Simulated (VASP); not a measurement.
Sb: single point with PBEsol

The system is Sb.

```
CELL_PARAMETERS angstrom
-1.81520 1.81520 1.92748
1.81520 -1.81520 1.92748
1.81520 1.81520 -1.92748
ATOMIC_POSITIONS crystal
Sb 0.00000 0.00000 0.00000
```

This cell differs from its parent crystal: strain -0.030 along x and y, +0.030 along z.

```yaml
Program: VASP 6.6.1
Task: single point
Functional: PBEsol
Potentials_or_basis: VASP PAW PBE potentials, release 64 (Sb)
Cutoff: 500 eV
k_mesh: 18 × 18 × 18
Occupations: gaussian, width 0.15 eV
Spin: no spin polarisation
Dipole_correction: no
Further_INCAR_settings: ALGO = Normal; EDIFF = 1e-06; NBANDS = 8
```

| Quantity | Value |
| --- | --- |
| Pressure | 1.7 GPa |
| Band gap on the k mesh | zero (an odd number of electrons rules out a gap without spin polarisation) |

Stress tensor (GPa, compression positive):
```
2.40 0.00 0.00
0.00 2.40 0.00
0.00 0.00 0.16
```

Levels at points of the mesh, in eV from the Fermi level:
```
           k point  band 1  band 2  band 3  band 4  band 5  band 6  band 7
(0.00, 0.00, 0.00)  -13.34    5.78    6.00    6.00   10.53   10.53   11.35
(0.50, 0.00, 0.00)   -9.05   -6.03    2.07    4.23    6.91    7.34   13.11
(0.50, 0.50, 0.00)   -8.69   -5.87    1.39    3.24    6.09    6.42   15.27
(0.50, 0.50, 0.50)   -5.42   -2.84   -1.76   -1.76    2.68    3.09   17.89
```

Run time: 24 s on 1 thread of Intel(R) Xeon(R) Processor (Emerald Rapids), with other jobs on the host, peak memory 0.21 GiB.

Caveat: the cell differs from its parent crystal (strain -0.030 along x and y, +0.030 along z); the PAW data sets were made with another functional, which shifts forces and pressure a little; spin-orbit coupling is left out, which moves the levels of the heavy elements; an odd number of electrons without spin polarisation forces a metal; a magnetic or distorted state may lie lower.
